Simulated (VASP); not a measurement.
Set up this calculation in VASP 6.6.1, as the native input.

- Task: band structure
- Functional: TB-mBJ
- Potentials or basis: VASP PAW PBE potentials, release 64 (Sr_sv, O)
- Cutoff: 460 eV
- k mesh: 6 × 6 × 6
- Occupations: gaussian, width 0.03 eV
- Spin: no spin polarisation
- Tolerance level: screening
- Purpose: bands
- Route: KPOINTS_OPT
- Further INCAR settings: ALGO = Normal; EDIFF = 1e-06; NBANDS = 20

The system is SrO.

```
CELL_PARAMETERS angstrom
0.00000 2.56630 2.56630
2.56630 0.00000 2.56630
2.56630 2.56630 0.00000
ATOMIC_POSITIONS crystal
Sr 0.50000 0.50000 0.50000
O 0.00000 0.00000 0.00000
```

The input as run:

POSCAR

```
SrO
1.0
    0.0000000000      2.5663000000      2.5663000000
    2.5663000000      0.0000000000      2.5663000000
    2.5663000000      2.5663000000      0.0000000000
Sr O
1 1
Direct
    0.5000000000      0.5000000000      0.5000000000
    0.0000000000      0.0000000000      0.0000000000
```

INCAR.step1

```
  ISMEAR = 0
  SIGMA = 0.03
  LWAVE = T
  LCHARG = F
  NBANDS = 20
  PREC = Accurate
  LASPH = T
  LREAL = F
  ALGO = Normal
  EDIFF = 1E-6
  NELM = 120
  GGA_COMPAT = F
  ENCUT = 460
  EFERMI = MIDGAP
  GGA = PE
```

INCAR.step2

```
  METAGGA = MBJ
  ISMEAR = 0
  SIGMA = 0.03
  LWAVE = F
  LCHARG = F
  NBANDS = 20
  PREC = Accurate
  LASPH = T
  LREAL = F
  ALGO = Normal
  EDIFF = 1E-6
  NELM = 120
  GGA_COMPAT = F
  ENCUT = 460
  EFERMI = MIDGAP
  LMIXTAU = T
  ISTART = 1
```

KPOINTS

```
Automatic mesh
0
Gamma
  6 6 6
  0 0 0
```

KPOINTS_OPT

```
path GXWKGLUWLK,UX
12
line-mode
reciprocal
 0.0000000000  0.0000000000  0.0000000000  G
 0.5000000000  0.0000000000  0.5000000000  X

 0.5000000000  0.0000000000  0.5000000000  X
 0.5000000000  0.2500000000  0.7500000000  W

 0.5000000000  0.2500000000  0.7500000000  W
 0.3750000000  0.3750000000  0.7500000000  K

 0.3750000000  0.3750000000  0.7500000000  K
 0.0000000000  0.0000000000  0.0000000000  G

 0.0000000000  0.0000000000  0.0000000000  G
 0.5000000000  0.5000000000  0.5000000000  L

 0.5000000000  0.5000000000  0.5000000000  L
 0.6250000000  0.2500000000  0.6250000000  U

 0.6250000000  0.2500000000  0.6250000000  U
 0.5000000000  0.2500000000  0.7500000000  W

 0.5000000000  0.2500000000  0.7500000000  W
 0.5000000000  0.5000000000  0.5000000000  L

 0.5000000000  0.5000000000  0.5000000000  L
 0.3750000000  0.3750000000  0.7500000000  K

 0.6250000000  0.2500000000  0.6250000000  U
 0.5000000000  0.0000000000  0.5000000000  X
```

Potentials or basis: VASP PAW PBE potentials, release 64 (Sr_sv, O).

Launch:

```sh
$ cat potpaw_PBE.64/Sr_sv/POTCAR potpaw_PBE.64/O/POTCAR > POTCAR
$ cp INCAR.step1 INCAR
$ mpirun -np 1 vasp_std > vasp.out
$ cp INCAR.step2 INCAR
$ mpirun -np 1 vasp_std > vasp.out
```

It gave:

```yaml
Band_gap_on_the_k_mesh: 4.91 eV (least direct gap 4.98 eV)
Band_gap_along_the_path: 4.91 eV (least direct gap 4.98 eV)
```

Wall time 2.3 min on 1 thread of Intel(R) Xeon(R) Platinum 8375C CPU @ 2.90GHz (Ice Lake) (shared host), peak memory 0.18 GiB.
